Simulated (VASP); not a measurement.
Here is a VASP 6.6.1 calculation.

INCAR

```
PREC = Accurate
ENCUT = 600
EDIFF = 1E-7
ISMEAR = 0
SIGMA = 0.01
LREAL = False
LASPH = True
NELM = 120
ALGO = Normal
ISIF = 3
LWAVE = False
LCHARG = False
IBRION = 2
NSW = 80
EDIFFG = -0.001
PSTRESS = 150.0
GGA_COMPAT = False
NELMIN = 4
```

File KPOINTS:

```
Automatic mesh
0
Gamma
  12 12 8
```

The input POSCAR:

```
InGaN2
1.0
    3.2675223143      0.0000000000      0.0000000000
   -1.6337611571      2.8297573317      0.0000000000
    0.0000000000      0.0000000000      5.3893386294
In Ga N
1 1 2
Direct
    0.0000000000      0.0000000000      0.9950273362
    0.6666666667      0.3333333333      0.4965744374
    0.6666666667      0.3333333333      0.1477308443
    0.0000000000      0.0000000000      0.6022663822
```

Potentials or basis: VASP PAW LDA potentials, release 64 (In_d, Ga_d, N).

Launch:

```sh
$ cat potpaw_LDA.64/In_d/POTCAR potpaw_LDA.64/Ga_d/POTCAR potpaw_LDA.64/N/POTCAR > POTCAR
$ mpirun -np 1 vasp_std > vasp.out
```

Estimate the relaxed volume.

12.10 Å³/atom.

Predict the relaxed cell.

a = 3.233 Å, b = 3.233 Å, c = 5.347 Å, α = 90.00°, β = 90.00°, γ = 120.00°.

Predict the band gap on the k mesh.

0.69 eV.

What does it give for the space group after relaxing (to 0.1 Å)?

P3m1 (No. 156).

The path:
```csv
step,energy change (eV),largest force (eV/Å),pressure (GPa),volume (Å³)
1,0.0000,0.0371,8.70,49.83
2,0.3633,0.3081,26.03,46.38
3,0.1014,0.1076,14.90,48.45
4,0.1039,0.1101,15.02,48.42
5,0.1061,0.0435,15.06,48.39
6,0.1059,0.0433,15.04,48.39
7,0.1045,0.0107,14.95,48.41
8,0.1045,0.0108,14.95,48.41
9,0.1061,0.0156,15.03,48.39
10,0.1059,0.0150,15.01,48.39
11,0.1059,0.0006,15.02,48.39
12,0.1059,0.0004,15.02,48.39
13,0.1051,0.0009,14.95,48.40
14,0.1057,0.0006,15.02,48.39
15,0.1055,0.0008,15.00,48.40
```

Caveat: the cell is relaxed towards a set pressure, so the run minimises the enthalpy, not the energy; semilocal functionals underestimate gaps, and a narrow one can read as zero; spin-orbit coupling is left out, which moves the levels of the heavy elements. A k mesh can miss the band edges.

The LDA cell relaxation behind this (4 atoms in its input) took 28 min of wall time on one MPI rank of virtual AMD Turin. The host was shared with other jobs.
